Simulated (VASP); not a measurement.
# B (P1) in VASP: relaxation of cell and atoms with PBE

Aim: the relaxation of cell and atoms of B with PBE.

All numbers are computed with VASP 6.6.1; they aren't measurements. Logs are shortened: lines on timing, memory, paths and dates and some standing lists are left out, and cuts for length are marked.

## (1) The cell of the first run

The typed cell holds 8 atoms: a = 3.884 Å, b = 3.834 Å, c = 3.767 Å, α = 89.08°, β = 89.83°, γ = 88.86°.

## (2) Relaxation of cell and atoms, PBE

Input file INCAR:

```
  ALGO = Normal
  EDIFF = 1E-7
  EDIFFG = -0.025
  ENCUT = 1230
  GGA = PE
  GGA_COMPAT = F
  IBRION = 2
  ISIF = 3
  ISMEAR = 0
  LASPH = T
  LCHARG = F
  LREAL = F
  LWAVE = F
  NELM = 120
  NELMIN = 4
  NSW = 80
  PREC = Accurate
  SIGMA = 0.2
```

Input file KPOINTS:

```
k-points
0
Gamma
  6 6 6
```

Input file POSCAR:

```
B
1.0
    3.8833764339      0.0382390444      0.0056838027
    0.0382390444      3.8341050125      0.0304007184
    0.0056838027      0.0304007184      3.7670087112
B
8
Direct
    0.2967891197      0.2408431086      0.2435189772
    0.2343269730      0.2408194566      0.7547687382
    0.2419410270      0.7185834921      0.2342248801
    0.2694420810      0.8020218154      0.7630762429
    0.7751025246      0.2065306683      0.2734555912
    0.7286395880      0.2323517360      0.6860621833
    0.6940975879      0.8163605477      0.3149678110
    0.7596610987      0.7424891754      0.7299255761
```

Potentials or basis: VASP PAW PBE potentials, release 64 (B_h).

The run is started by

```console
> cat potpaw_PBE.64/B_h/POTCAR > POTCAR
> mpirun -np 1 vasp_std > vasp.out
```

OUTCAR:

```text
EDIFF = 1E-7
   EDIFFG = -0.025
   ENCUT = 1230
   GGA = PE
   IBRION = 2
   ISIF = 3
   ISMEAR = 0
   LASPH = T
   LREAL = F
   NELM = 120
   NELMIN = 4
   NSW = 80
   PREC = Accurate

 ion  position               nearest neighbor table
   1  0.297  0.241  0.244-
   2  0.234  0.241  0.755-
   3  0.242  0.719  0.234-
   4  0.269  0.802  0.763-
   5  0.775  0.207  0.273-
   6  0.729  0.232  0.686-
   7  0.694  0.816  0.315-
   8  0.760  0.742  0.730-

  LATTYP: Found a triclinic cell.
 ALAT       =     3.8344162105
 B/A-ratio  =     1.0128188080
 C/A-ratio  =     0.9824535108
 COS(alpha) =     0.0030516736
 COS(beta)  =     0.0160124892
 COS(gamma) =     0.0198292631

  Lattice vectors:

 A1 = (  -0.0382390444,  -3.8341050125,  -0.0304007184)
 A2 = (  -3.8833764339,  -0.0382390444,  -0.0056838027)
 A3 = (  -0.0056838027,  -0.0304007184,  -3.7670087112)

Analysis of symmetry for initial positions (statically):
=====================================================================
 Subroutine PRICEL returns:
 Original cell was already a primitive cell.

 Routine SETGRP: Setting up the symmetry group for a
 triclinic supercell.

 Subroutine GETGRP returns: Found  1 space group operations
 (whereof  1 operations were pure point group operations)
 out of a pool of  2 trial point group operations.

The static configuration has the point symmetry C_1 .

Analysis of symmetry for dynamics (positions and initial velocities):
=====================================================================
 Subroutine PRICEL returns:
 Original cell was already a primitive cell.

 Routine SETGRP: Setting up the symmetry group for a
 triclinic supercell.

 Subroutine GETGRP returns: Found  1 space group operations
 (whereof  1 operations were pure point group operations)
 out of a pool of  2 trial point group operations.

The dynamic configuration has the point symmetry C_1 .

 Subroutine INISYM returns: Found  1 space group operations
 (whereof  1 operations are pure point group operations),
 and found     1 'primitive' translations

----------------------------------------------------------------------------------------

                                     Primitive cell

  volume of cell :      56.0788

  direct lattice vectors                    reciprocal lattice vectors
     3.883376434  0.038239044  0.005683803     0.257533673 -0.002565568 -0.000367872
     0.038239044  3.834105012  0.030400718    -0.002565568  0.260859310 -0.002101330
     0.005683803  0.030400718  3.767008711    -0.000367872 -0.002101330  0.265480133

  length of vectors
     3.883568856  3.834416210  3.767135668     0.257546714  0.260880389  0.265488704

  position of ions in fractional coordinates (direct lattice)
     0.296789120  0.240843109  0.243518977
     0.234326973  0.240819457  0.754768738
     0.241941027  0.718583492  0.234224880
     0.269442081  0.802021815  0.763076243
     0.775102525  0.206530668  0.273455591
     0.728639588  0.232351736  0.686062183
     0.694097588  0.816360548  0.314967811
     0.759661099  0.742489175  0.729925576

  ion indices of the primitive-cell ions
   primitive index   ion index
                 1           1
                 2           2
                 3           3
                 4           4
                 5           5
                 6           6
                 7           7
                 8           8

----------------------------------------------------------------------------------------

 KPOINTS: k-points

Automatic generation of k-mesh.
 Grid dimensions read from file:
 generate k-points for:    6    6    6

 Generating k-lattice:

  Cartesian coordinates                     Fractional coordinates (reciprocal lattice)
     0.042922279 -0.000427595 -0.000061312     0.166666667 -0.000000000  0.000000000
    -0.000427595  0.043476552 -0.000350222     0.000000000  0.166666667  0.000000000
    -0.000061312 -0.000350222  0.044246689     0.000000000  0.000000000  0.166666667

  Length of vectors
     0.042924452  0.043480065  0.044248117

  Shift w.r.t. Gamma in fractional coordinates (k-lattice)
     0.000000000  0.000000000  0.000000000

 Subroutine IBZKPT returns following result:
 ===========================================

 Found    112 irreducible k-points:

 Following reciprocal coordinates:
            Coordinates               Weight
  0.000000  0.000000  0.000000      1.000000
  0.166667  0.000000 -0.000000      2.000000
  0.333333  0.000000 -0.000000      2.000000
  0.500000  0.000000 -0.000000      1.000000
  0.000000  0.166667 -0.000000      2.000000
  0.166667  0.166667 -0.000000      2.000000
[... 16 lines left out ...]
  0.333333  0.000000  0.166667      2.000000
  0.500000  0.000000  0.166667      2.000000
 [... further k-points ...]
   k-points           NKPTS =    112   k-points in BZ     NKDIM =    112   number of bands    NBANDS=     17
   number of dos      NEDOS =    301   number of ions     NIONS =      8
   total plane-waves  NPLWV = 110592
   dimension x,y,z NGX =    48 NGY =   48 NGZ =   48
   dimension x,y,z NGXF=    96 NGYF=   96 NGZF=   96
   ions per type =               8
   NGX,Y,Z   is equivalent  to a cutoff of  20.55, 20.81, 21.18 a.u.
   NGXF,Y,Z  is equivalent  to a cutoff of  41.10, 41.62, 42.37 a.u.
 SYSTEM =  unknown system
   PREC   = accura    normal or accurate (medium, high low for compatibility)
   ISTART =      0    job   : 0-new  1-cont  2-samecut
   ICHARG =      2    charge: 1-file 2-atom 10-const
   ISPIN  =      1    spin polarized calculation?
   LNONCOLLINEAR =      F non collinear calculations
   LSORBIT =      F    spin-orbit coupling
   LASPH  =      T    aspherical Exc in radial PAW
   ENCUT  = 1230.0 eV  90.40 Ry    9.51 a.u.  11.11 10.96 10.77*2*pi/ulx,y,z
   NELM   =    120;   NELMIN=  4; NELMDL= -5     # of ELM steps
   EDIFF  = 0.1E-06   stopping-criterion for ELM
   LREAL  =      F    real-space projection
   EDIFFG = -.3E-01   stopping-criterion for IOM
   NSW    =     80    number of steps for IOM
   IBRION =      2    ionic relax: 0-MD 1-quasi-New 2-CG
   NFREE  =      1    steps in history (QN), initial steepest desc. (CG)
   ISIF   =      3    stress and relaxation
   ISYM   =      2    0-nonsym 1-usesym 2-fastsym
   POTIM  = 0.5000    time-step for ionic-motion
   TEBEG  =    0.0;   TEEND  =   0.0 temperature during run
   PSTRESS=    0.0 pullay stress
   NELECT =      24.0000    total number of electrons
   NUPDOWN=      -1.0000    fix difference up-down
   EMIN   =  10.00;   EMAX   =-10.00  energy-range for DOS
   EFERMI =   0.00;   METHOD = LEGACY
   ISMEAR =     0;   SIGMA  =   0.20  broadening in eV -4-tet -1-fermi 0-gaus
   EFERMI_NEDOS =   21; number of points for ismear=-14 and -15
   IALGO  =     38    algorithm
   IMIX   =      4    mixing-type and parameters
     AMIX     =   0.40;   BMIX     =  1.00
     AMIX_MAG =   1.60;   BMIX_MAG =  1.00
  volume/ion in A,a.u.               =       7.01        47.30
  Fermi-wavevector in a.u.,A,eV,Ry     =   1.233708  2.331370 20.708542  1.522035
  Thomas-Fermi vector in A             =   2.368427
   LORBIT       =      0    0 simple, 1 ext, 2 COOP (PROOUT), +10 PAW based schemes
   GGA     = PE    functional components
   LHFCALC =     F    Hartree Fock is set to
   AEXX    =    0.0000 exact exchange contribution
   IVDW    =     0    specifies the selected vdW correction
   LEPSILON=     F    determine dielectric tensor
   LRPA    =     F    only Hartree local field effects (RPA)
 conjugate gradient relaxation of ions
 non-spin polarized calculation
 Gauss-broadening in eV      SIGMA  =   0.20
  energy-cutoff  :     1230.00
  volume of cell :       56.08
 maximum number of plane-waves:      5524
 NGX is ok and might be reduce to    48

--------------------------------------- Ionic step        1  -------------------------------------------

 number of electron      24.0000000 magnetization

 Free energy of the ion-electron system (eV)
  ---------------------------------------------------
  ext. energy  EPLUGINS =         0.00000000
  ---------------------------------------------------
  free energy    TOTEN  =       -43.06763833 eV

  energy without entropy =      -43.02153652  energy(sigma->0) =      -43.04458742

------------------------ aborting loop because EDIFF is reached ----------------------------------------

  FORCE on cell =-STRESS in cart. coord.  units (eV):
  Direction    XX          YY          ZZ          XY          YZ          ZX
  --------------------------------------------------------------------------------------
  -------------------------------------------------------------------------------------
  Total       -5.9408606      6.1018316      5.8098268      1.0197315     -2.2603717      0.2132722
  in kB     -169.7309840    174.3299407    165.9873363     29.1338302    -64.5790451      6.0932068
  external PRESSURE =      56.8620977 kB  Pullay stress =       0.0000000 kB
[... 107 lines left out ...]
  FREE ENERGIE OF THE ION-ELECTRON SYSTEM (eV)
  ---------------------------------------------------
  free  energy   TOTEN  =       -44.3521235332 eV

  energy  without entropy=      -44.3055116038  energy(sigma->0) =      -44.32881757

 E-fermi :  10.0486     XC(G=0): -12.4364

 val. band max:       10.0309511838   @ k =  -0.3333   0.3333  -0.0000
 cond. band min:      10.0613396189   @ k =   0.0000   0.5000  -0.0000
 fundamental gap:      0.0303884352
 Fermi energy:        10.0485915526

 k-point     1 :       0.0000    0.0000    0.0000
  band No.  band energies     occupation
      1      -7.0545      2.00000
      2      -1.2415      2.00000
      3      -1.0933      2.00000
      4       1.6839      2.00000
      5       2.2978      2.00000
      6       3.3484      2.00000
[... 9 lines left out ...]
     16      13.9312      0.00000
     17      14.9949      0.00000
[... 443 lines left out ...]
      1      -4.2210      2.00000
      2      -3.8239      2.00000
      3      -0.6793      2.00000
      4       0.3591      2.00000
      5       1.9810      2.00000
      6       2.8299      2.00000
[... 9 lines left out ...]
     16      13.0251      0.00000
     17      16.0033      0.00000

 [... further k-points ...]

[... ionic steps 4 to 54 ...]

--------------------------------------- Ionic step       55  -------------------------------------------

 number of electron      24.0000000 magnetization

------------------------ aborting loop because EDIFF is reached ----------------------------------------

  FORCE on cell =-STRESS in cart. coord.  units (eV):
  Direction    XX          YY          ZZ          XY          YZ          ZX
  --------------------------------------------------------------------------------------
  -------------------------------------------------------------------------------------
  Total       -0.0741670      0.0397166     -0.0197790      0.0174022     -0.0192880     -0.0475326
  in kB       -2.0005846      1.0713164     -0.5335187      0.4694065     -0.5202747     -1.2821470
  external PRESSURE =      -0.4875956 kB  Pullay stress =       0.0000000 kB
[... 69 lines left out ...]
  energy  without entropy=      -51.7732327392  energy(sigma->0) =      -51.78474170

--------------------------------------- Ionic step       57  -------------------------------------------

 number of electron      24.0000000 magnetization

 Free energy of the ion-electron system (eV)
  ---------------------------------------------------
  ext. energy  EPLUGINS =         0.00000000
  ---------------------------------------------------
  free energy    TOTEN  =       -51.79643747 eV

  energy without entropy =      -51.77346336  energy(sigma->0) =      -51.78495042

 E-fermi :   7.9284     XC(G=0): -11.6254

 val. band max:        7.9153902978   @ k =   0.1667   0.1667   0.5000
 cond. band min:       7.9321292002   @ k =   0.0000  -0.1667   0.3333
 fundamental gap:      0.0167389024
 Fermi energy:         7.9283768455

 k-point     1 :       0.0000    0.0000    0.0000
  band No.  band energies     occupation
      1      -7.9517      2.00000
      2      -4.3113      2.00000
      3      -3.9338      2.00000
      4       1.7052      2.00000
      5       2.0049      2.00000
      6       2.2595      2.00000
[... 9 lines left out ...]
     16      12.3883      0.00000
     17      13.0693      0.00000
[... 443 lines left out ...]
      1      -5.2221      2.00000
      2      -4.8099      2.00000
      3      -3.0092      2.00000
      4      -2.3447      2.00000
      5      -0.3996      2.00000
      6       0.6045      2.00000
[... 9 lines left out ...]
     16      12.7227      0.00000
     17      13.4239      0.00000

 [... further k-points ...]

------------------------ aborting loop because EDIFF is reached ----------------------------------------

  FORCE on cell =-STRESS in cart. coord.  units (eV):
  Direction    XX          YY          ZZ          XY          YZ          ZX
  --------------------------------------------------------------------------------------
  -------------------------------------------------------------------------------------
  Total       -0.0222414      0.0345477     -0.0088128      0.0478146      0.0011252      0.0095831
  in kB       -0.5997700      0.9316250     -0.2376497      1.2893845      0.0303434      0.2584207
  external PRESSURE =       0.0314018 kB  Pullay stress =       0.0000000 kB
[... 23 lines left out ...]
  FREE ENERGIE OF THE ION-ELECTRON SYSTEM (eV)
  ---------------------------------------------------
  free  energy   TOTEN  =       -51.7964374666 eV

  energy  without entropy=      -51.7734633640  energy(sigma->0) =      -51.78495042

 reached required accuracy - stopping structural energy minimisation
```

It took 2.1 h on 1 thread of Intel Xeon Platinum 8488C (Sapphire Rapids), shared host; peak memory 0.51 GiB.

What came out:

```yaml
Free_energy: -51.7964 eV
Relaxed_volume: 7.43 Å³/atom
Relaxed_cell: a = 3.164 Å, b = 3.588 Å, c = 5.418 Å, α = 77.09°, β = 85.49°, γ = 82.93°
Space_group_after_relaxing_to_0.1_Å: C2/m (No. 12)
Energy_gained_by_relaxing: 1091.1 meV/atom
Ionic_steps: 57
Pressure_after_relaxing: 0.0 GPa
Largest_force_after_relaxing: 0.023 eV/Å
Band_gap_on_the_k_mesh: zero (bands 12 and 13 overlap by 3.43 eV)
```

Forces on the atoms (eV/Å):
```
B   -0.017  0.002  0.004
B   -0.001  0.005 -0.004
B   -0.004  0.000 -0.004
B    0.005 -0.008  0.006
B    0.012 -0.011 -0.017
B   -0.003  0.014  0.008
B   -0.001  0.000  0.015
B    0.010 -0.003 -0.009
```

The path:
```
step  energy change (eV)  largest force (eV/Å)  pressure (GPa)  volume (Å³)
   1              0.0000                5.2632            5.69        56.08
   3             -1.2845                1.1874          -15.04        57.64
   5             -1.6951                1.0854            3.85        52.20
   7             -1.8081                0.9489            2.36        52.03
   9             -2.1144                0.7745          -15.44        54.76
  11             -2.1980                0.8557          -16.33        54.84
  13             -2.4920                1.2711          -17.85        55.14
  15             -2.5399                1.3864          -17.01        55.23
  17             -3.0509                2.6375            5.91        52.95
  19             -3.3811                1.9145            1.36        53.36
  21             -4.0467                6.0002           40.45        51.70
  23             -4.4985                3.7020           26.69        52.20
  25             -5.1113                3.8263           28.20        53.60
  27             -5.7443                1.9769           21.48        57.74
  29             -6.3575                1.4467            3.60        61.69
  31             -6.8080                1.2386           -5.41        62.07
  33             -7.2503                1.5152           -2.32        60.19
  35             -7.8657                1.5771            6.39        58.38
  37             -8.2351                0.6123            0.43        60.60
  39             -8.3707                0.6570           -1.61        61.50
  41             -8.4909                0.6581           -0.40        61.05
  43             -8.6357                0.4228           -1.48        60.26
  45             -8.7065                0.1977            0.94        58.97
  47             -8.7166                0.1874            0.06        59.11
  49             -8.7231                0.1127           -0.31        59.26
  51             -8.7269                0.0698            0.22        59.22
  53             -8.7282                0.0432            0.14        59.30
  55             -8.7286                0.0375           -0.05        59.40
  57             -8.7288                0.0234            0.00        59.41
```

Final structure:
```xyz
8
Lattice="3.1498 0.2105 0.2156 0.1706 3.5457 0.5220 0.0293 0.4279 5.4007" Properties=species:S:1:pos:R:3 pbc="T T T"
B     1.2712    0.6402    0.8651
B     0.4191    1.6654    4.9044
B     0.4917    3.2277    2.4654
B     1.3680    2.6244    3.8260
B     2.7978    1.3661    1.3600
B     2.0417    1.1503    4.6259
B     2.1142    2.7136    2.1892
B     2.8950    3.3485    4.3174
```

Caveat: a cell axis changed by over 15 % at a fixed basis, so the end point is rough.
